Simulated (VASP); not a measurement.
# Ta3N (C2/m) in VASP: notebook

The runs below take Ta3N through single point, with PBE.

Everything below comes from runs of VASP 6.6.1. Logs are shortened: lines on timing, memory, paths and dates and some standing lists are left out, and cuts for length are marked.

### Step 1. The cell of the first run

It takes space group C2/m (No. 12, monoclinic). Conventional cell: a = 5.236 Å, b = 3.022 Å, c = 7.561 Å, α = 90.00°, β = 93.44°, γ = 90.00°. Within 3.9 Å of Ta (site symmetry 2/m) lie 12 Ta at 2.98 to 3.11 Å and 2 N at 3.78 Å. Within 2.8 Å of Ta (site symmetry m) lie 3 N at 2.12 to 2.21 Å. Within 2.8 Å of N (site symmetry 2/m) lie 6 Ta at 2.12 to 2.21 Å.

### Step 2. Single point, PBE (strain -0.0600 x Voigt [0, 0, 0, 1, 0, 0])

Input file INCAR:

```
SYSTEM = Ta3N
PREC = Accurate ; ENCUT = 520
EDIFF = 1E-6 ; ISMEAR = 0
SIGMA = 0.15 ; LREAL = .FALSE.
LASPH = .TRUE. ; NELM = 60
ALGO = Normal ; ISIF = 2
LWAVE = .FALSE. ; LCHARG = .FALSE.
GGA = PE ; NBANDS = 27
```

Input file KPOINTS:

```
Automatic mesh
0
G
  18 18 6
  0 0 0
```

Input file POSCAR:

```
Ta3N
1.0
    3.0217748255      0.0000000000      0.0000000000
   -1.5108874128      2.6169337634     -0.0785080129
    0.0000000000     -0.2267276456      7.5575881873
Ta N
3 1
Direct
    0.0000000000      0.0000000000      0.5000000000
    0.3333333333      0.6666666667      0.1735950547
    0.6666666667      0.3333333333      0.8264049453
    0.0000000000      0.0000000000      0.0000000000
```

Potentials or basis: VASP PAW PBE potentials, release 64 (Ta_pv, N).

On the command line:

```bash
cat potpaw_PBE.64/Ta_pv/POTCAR potpaw_PBE.64/N/POTCAR > POTCAR
mpirun -np 1 vasp_std > vasp.out
```

OUTCAR:

```text
SYSTEM = Ta3N
   PREC = Accurate
   ENCUT = 520
   EDIFF = 1E-6
   ISMEAR = 0
   LREAL = .FALSE.
   LASPH = .TRUE.
   NELM = 60
   ISIF = 2
   GGA = PE

 ion  position               nearest neighbor table
   1  0.000  0.000  0.500-   2 2.98   3 2.98   3 2.98   2 2.98   3 3.11   2 3.11
   2  0.333  0.667  0.174-   4 2.12   4 2.21   4 2.21   1 2.98   1 2.98   1 3.11   3 3.11   3 3.11
                             3 3.24
   3  0.667  0.333  0.826-   4 2.12   4 2.21   4 2.21   1 2.98   1 2.98   1 3.11   2 3.11   2 3.11
                             2 3.24
   4  0.000  0.000  0.000-   2 2.12   3 2.12   3 2.21   2 2.21   3 2.21   2 2.21

  LATTYP: Found a base centered monoclinic cell.
 ALAT       =     5.2362222375
 B/A-ratio  =     0.5770906368
 C/A-ratio  =     1.4439777370
 COS(beta)  =    -0.0599460486

  Lattice vectors:

 A1 = (   1.5108874127,   2.6169337634,  -0.0785080129)
 A2 = (  -1.5108874128,   2.6169337634,  -0.0785080129)
 A3 = (   0.0000000000,  -0.2267276456,   7.5575881873)

Analysis of symmetry for initial positions (statically):
=====================================================================
 Subroutine PRICEL returns:
 Original cell was already a primitive cell.

 Routine SETGRP: Setting up the symmetry group for a
 base centered monoclinic supercell.

 Subroutine GETGRP returns: Found  4 space group operations
 (whereof  4 operations were pure point group operations)
 out of a pool of  4 trial point group operations.

The static configuration has the point symmetry C_2h.

Analysis of symmetry for dynamics (positions and initial velocities):
=====================================================================
 Subroutine PRICEL returns:
 Original cell was already a primitive cell.

 Routine SETGRP: Setting up the symmetry group for a
 base centered monoclinic supercell.

 Subroutine GETGRP returns: Found  4 space group operations
 (whereof  4 operations were pure point group operations)
 out of a pool of  4 trial point group operations.

The dynamic configuration has the point symmetry C_2h.

 Subroutine INISYM returns: Found  4 space group operations
 (whereof  4 operations are pure point group operations),
 and found     1 'primitive' translations

----------------------------------------------------------------------------------------

                                     Primitive cell
[... 93 lines left out ...]
   ENCUT  =  520.0 eV  38.22 Ry    6.18 a.u.   5.62  5.62 14.06*2*pi/ulx,y,z
   NELM   =     60;   NELMIN=  2; NELMDL= -5     # of ELM steps
   EDIFF  = 0.1E-05   stopping-criterion for ELM
   LREAL  =      F    real-space projection
   EDIFFG = 0.1E-04   stopping-criterion for IOM
   NSW    =      0    number of steps for IOM
   IBRION =     -1    ionic relax: 0-MD 1-quasi-New 2-CG
   NFREE  =      0    steps in history (QN), initial steepest desc. (CG)
   ISIF   =      2    stress and relaxation
   ISYM   =      2    0-nonsym 1-usesym 2-fastsym
   POTIM  = 0.5000    time-step for ionic-motion
   TEBEG  =    0.0;   TEEND  =   0.0 temperature during run
   PSTRESS=    0.0 pullay stress
   NELECT =      38.0000    total number of electrons
   NUPDOWN=      -1.0000    fix difference up-down
   EMIN   =  10.00;   EMAX   =-10.00  energy-range for DOS
   EFERMI =   0.00;   METHOD = LEGACY
   ISMEAR =     0;   SIGMA  =   0.15  broadening in eV -4-tet -1-fermi 0-gaus
   EFERMI_NEDOS =   21; number of points for ismear=-14 and -15
   IALGO  =     38    algorithm
   IMIX   =      4    mixing-type and parameters
     AMIX     =   0.40;   BMIX     =  1.00
     AMIX_MAG =   1.60;   BMIX_MAG =  1.00
  volume/ion in A,a.u.               =      14.93       100.74
  Fermi-wavevector in a.u.,A,eV,Ry     =   1.408165  2.661047 26.979401  1.982930
  Thomas-Fermi vector in A             =   2.530351
   LORBIT       =      0    0 simple, 1 ext, 2 COOP (PROOUT), +10 PAW based schemes
   GGA     = PE    functional components
   LHFCALC =     F    Hartree Fock is set to
   AEXX    =    0.0000 exact exchange contribution
   IVDW    =     0    specifies the selected vdW correction
   LEPSILON=     F    determine dielectric tensor
   LRPA    =     F    only Hartree local field effects (RPA)
 non-spin polarized calculation
 Gauss-broadening in eV      SIGMA  =   0.15
  energy-cutoff  :      520.00
  volume of cell :       59.71
 maximum number of plane-waves:      1632
   NGX = 11   NGY = 11   NGZ = 29

 number of electron      37.9999998 magnetization

 Free energy of the ion-electron system (eV)
  ---------------------------------------------------
  ext. energy  EPLUGINS =         0.00000000
  ---------------------------------------------------
  free energy    TOTEN  =       -45.63679063 eV

  energy without entropy =      -45.60551063  energy(sigma->0) =      -45.62115063

 E-fermi :   6.6473     XC(G=0): -12.7023

 val. band max:        6.6437608260   @ k =   0.1667   0.5000   0.1667
 cond. band min:       6.6479074474   @ k =   0.4444   0.1667   0.1667
 fundamental gap:      0.0041466214
 Fermi energy:         6.6473376067

 k-point     1 :       0.0000    0.0000    0.0000
  band No.  band energies     occupation
      1     -28.5222      2.00000
      2     -28.2221      2.00000
      3     -27.8868      2.00000
      4     -27.8820      2.00000
      5     -27.8767      2.00000
      6     -27.8380      2.00000
[... 709 lines left out ...]
     26      10.4370      0.00000
     27      10.9886      0.00000

 [... further k-points ...]

------------------------ aborting loop because EDIFF is reached ----------------------------------------

  FORCE on cell =-STRESS in cart. coord.  units (eV):
  Direction    XX          YY          ZZ          XY          YZ          ZX
  --------------------------------------------------------------------------------------
  -------------------------------------------------------------------------------------
  Total        0.5186804      0.1726662      0.3751428     -0.0000000     -0.0858079      0.0000000
  in kB       13.9175708      4.6330930     10.0660748     -0.0000000     -2.3024541      0.0000000
  external PRESSURE =       9.5389128 kB  Pullay stress =       0.0000000 kB

 VOLUME and BASIS-vectors are now :
 -----------------------------------------------------------------------------
  energy-cutoff  :      520.00
  volume of cell :       59.71
      direct lattice vectors                 reciprocal lattice vectors
     3.021774826  0.000000000  0.000000000     0.330931343  0.191235412  0.005737062
    -1.510887413  2.616933763 -0.078508013     0.000000000  0.382470823  0.011474125
     0.000000000 -0.226727646  7.557588187     0.000000000  0.003973096  0.132436537

 POSITION                                       TOTAL-FORCE (eV/Angst)
 -----------------------------------------------------------------------------------
      0.00000     -0.11336      3.77879         0.000000     -0.000000      0.000000
     -0.00000      1.70526      1.25962        -0.000000      0.453870      0.135911
      1.51089      0.68494      6.21946         0.000000     -0.453870     -0.135911
      0.00000      0.00000      0.00000        -0.000000      0.000000      0.000000
 -----------------------------------------------------------------------------------
    total drift:                                0.000000     -0.000000     -0.000000

  FREE ENERGIE OF THE ION-ELECTRON SYSTEM (eV)
  ---------------------------------------------------
  free  energy   TOTEN  =       -45.6367906269 eV

  energy  without entropy=      -45.6055106279  energy(sigma->0) =      -45.62115063
```

OSZICAR:

```text
N       E                     dE             d eps       ncg     rms          rms(c)
DAV:   1     0.337823051329E+03    0.33782E+03   -0.21166E+04 28304   0.147E+03
DAV:   2    -0.334999118985E+02   -0.37132E+03   -0.36298E+03 32009   0.427E+02
DAV:   3    -0.492839014761E+02   -0.15784E+02   -0.15475E+02 36223   0.809E+01
DAV:   4    -0.495297807348E+02   -0.24588E+00   -0.24451E+00 35966   0.988E+00
DAV:   5    -0.495329456241E+02   -0.31649E-02   -0.31604E-02 36632   0.101E+00    0.292E+01
DAV:   6    -0.460918459274E+02    0.34411E+01   -0.15709E+01 36471   0.234E+01    0.137E+01
DAV:   7    -0.457036032073E+02    0.38824E+00   -0.19508E+00 34867   0.870E+00    0.605E+00
DAV:   8    -0.456694342488E+02    0.34169E-01   -0.65442E-01 37717   0.447E+00    0.113E+00
DAV:   9    -0.456408278633E+02    0.28606E-01   -0.31817E-01 36606   0.324E+00    0.579E-01
DAV:  10    -0.456371588207E+02    0.36690E-02   -0.33572E-02 36702   0.936E-01    0.226E-01
DAV:  11    -0.456368068628E+02    0.35196E-03   -0.36602E-03 38244   0.373E-01    0.644E-02
DAV:  12    -0.456367928510E+02    0.14012E-04   -0.28018E-04 35628   0.111E-01    0.276E-02
DAV:  13    -0.456367915778E+02    0.12731E-05   -0.22761E-05 35266   0.271E-02    0.818E-03
DAV:  14    -0.456367906269E+02    0.95098E-06   -0.18771E-06 23753   0.947E-03
   1 F= -.45636791E+02 E0= -.45621151E+02  d E =-.312800E-01
```

It took 10 min on 1 thread of AMD EPYC 7R13 (Zen 3), shared host; peak memory 0.69 GiB.

Results:

| Quantity | Value |
| --- | --- |
| Free energy | -45.6368 eV |
| Pressure | 1.0 GPa |
| Largest force | 0.474 eV/Å |
| Band gap on the k mesh | zero (bands 19 and 20 overlap by 0.93 eV) |

Forces in eV/Å, atoms in the order of the input:
```
Ta   0.000  0.000  0.000
Ta   0.000  0.454  0.136
Ta   0.000 -0.454 -0.136
N    0.000  0.000  0.000
```

Stress tensor (GPa, compression positive):
```
 1.39  0.00  0.00
 0.00  0.46 -0.23
 0.00 -0.23  1.01
```

Caveat: the cell differs from its parent crystal (strain -0.0600 x Voigt [0, 0, 0, 1, 0, 0]); spin-orbit coupling is left out, which moves the levels of the heavy elements.

### Step 3. Single point, PBE (strain +0.0600 x Voigt [0, 0, 0, 1, 0, 0])

Input file INCAR:

```
ALGO = Normal
EDIFF = 1E-7
ENCUT = 520
GGA = PE
ISIF = 2
ISMEAR = 0
LASPH = True
LCHARG = False
LREAL = False
LWAVE = False
NBANDS = 27
NELM = 100
PREC = Accurate
SIGMA = 0.15
```

Input file KPOINTS:

```
k-points
0
Gamma
  18 18 6
```

Edit POSCAR of step 2 so:

```diff
@@ -3,4 +3,4 @@
     3.0217748255      0.0000000000      0.0000000000
-   -1.5108874128      2.6169337634     -0.0785080129
-    0.0000000000     -0.2267276456      7.5575881873
+   -1.5108874128      2.6169337634      0.0785080129
+    0.0000000000      0.2267276456      7.5575881873
 Ta N
```

Potentials or basis: VASP PAW PBE potentials, release 64 (Ta_pv, N).

On the command line:

```bash
cat potpaw_PBE.64/Ta_pv/POTCAR potpaw_PBE.64/N/POTCAR > POTCAR
mpirun -np 1 vasp_std > vasp.out
```

Run time: 12 min. Hardware: 1 thread of AMD EPYC 7R13 (Zen 3), shared host; peak memory 0.69 GiB.

The run converged. Its results:

```
Free energy            : -45.6266 eV
Pressure               : 0.9 GPa
Largest force          : 0.369 eV/Å
Band gap on the k mesh : zero (bands 19 and 20 overlap by 0.90 eV)
```

Forces on the atoms (eV/Å):
```
Ta   0.000  0.000  0.000
Ta   0.000 -0.338  0.149
Ta   0.000  0.338 -0.149
N    0.000  0.000  0.000
```

Stress tensor (GPa, compression positive):
```
-0.07  0.00  0.00
 0.00  1.63 -0.85
 0.00 -0.85  1.26
```

Levels at points of the mesh, in eV from the Fermi level:
```csv
k point,band 16,band 17,band 18,band 19,band 20,band 21,band 22,band 23
"(0.00, 0.00, 0.00)",-1.41,-0.76,-0.47,-0.05,0.37,0.43,0.90,1.63
"(0.50, 0.00, 0.00)",-3.11,-1.23,-0.47,0.00,0.79,1.11,3.53,3.93
"(0.00, 0.50, 0.00)",-3.05,-0.94,-0.67,0.38,0.69,0.81,3.64,4.08
"(0.00, 0.00, 0.50)",-1.29,-1.19,-0.28,-0.14,0.56,0.60,1.23,1.26
"(0.50, 0.00, 0.50)",-2.93,-1.35,-1.23,0.33,0.72,1.48,2.43,4.37
"(0.00, 0.50, 0.50)",-2.78,-1.33,-1.16,-0.11,1.10,1.44,2.40,4.44
```

Caveat: the cell differs from its parent crystal (strain +0.0600 x Voigt [0, 0, 0, 1, 0, 0]); spin-orbit coupling is left out, which moves the levels of the heavy elements.
